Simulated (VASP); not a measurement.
Write the native input for VASP 6.6.1 that does the following.

| Property | Result |
| --- | --- |
| Task | single point |
| Functional | PBEsol |
| Potentials or basis | VASP PAW PBE potentials, release 64 (Be, Pb_d, Br) |
| Cutoff | 600 eV |
| k mesh | 4 × 4 × 4 |
| Occupations | fermi-dirac, width 0.03 eV |
| Spin | no spin polarisation |
| Dipole correction | no |
| Further INCAR settings | ALGO = Normal; EDIFF = 1e-06; NBANDS = 39 |

The structure of BePbBr6 lies in POSCAR:

```
BePbBr6
1.0
    6.4859696729      0.0560338756     -0.0481707760
    3.1924459075      5.6406802594      0.1040841263
    0.0140418880      3.6080406202      5.9122679416
Be Pb Br
1 1 6
Direct
    0.5000000000      0.0000000000      0.5000000000
    0.0000000000      0.0000000000      0.0000000000
    0.1072797949      0.1646596023      0.2732724367
    0.8927202051      0.8353403977      0.7267275633
    0.2718516409      0.1661812327      0.7266753037
    0.7281483591      0.8338187673      0.2733246963
    0.4379638431      0.4547875623      0.2732384759
    0.5620361569      0.5452124377      0.7267615241
```

These files were run (other wordings do the same):

INCAR

```
PREC     = Accurate       # precision mode
ENCUT    = 600            # plane-wave cutoff, eV
EDIFF    = 1E-6           # SCF threshold, eV
ISMEAR   = -1             # smearing method
SIGMA    = 0.03           # smearing width, eV
LREAL    = False          # projectors in reciprocal space
LASPH    = True           # aspherical terms in the spheres
NELM     = 120            # most SCF steps
ALGO     = Normal         # electronic algorithm
ISIF     = 2              # what is computed and relaxed
LWAVE    = False          # write WAVECAR
LCHARG   = False          # write CHGCAR
GGA      = PS             # functional
NBANDS   = 39             # bands
GGA_COMPAT= False
```

KPOINTS

```
regular mesh
0
Gamma
  4 4 4
```

Potentials or basis: VASP PAW PBE potentials, release 64 (Be, Pb_d, Br).

Run with:

```sh
$ cat potpaw_PBE.64/Be/POTCAR potpaw_PBE.64/Pb_d/POTCAR potpaw_PBE.64/Br/POTCAR > POTCAR
$ mpirun -np 1 vasp_std > vasp.out
```

Results of the run:

```
Pressure               : 0.0 GPa
Largest force          : 0.006 eV/Å
Band gap on the k mesh : 0.09 eV (least direct gap 0.16 eV)
```

Caveat: the PAW data sets were made with another functional, which shifts forces and pressure a little; spin-orbit coupling is left out, which moves the levels of the heavy elements.

Wall time 8.7 min on 1 thread of Intel Xeon 8481C, on a shared host, peak memory 0.61 GiB.
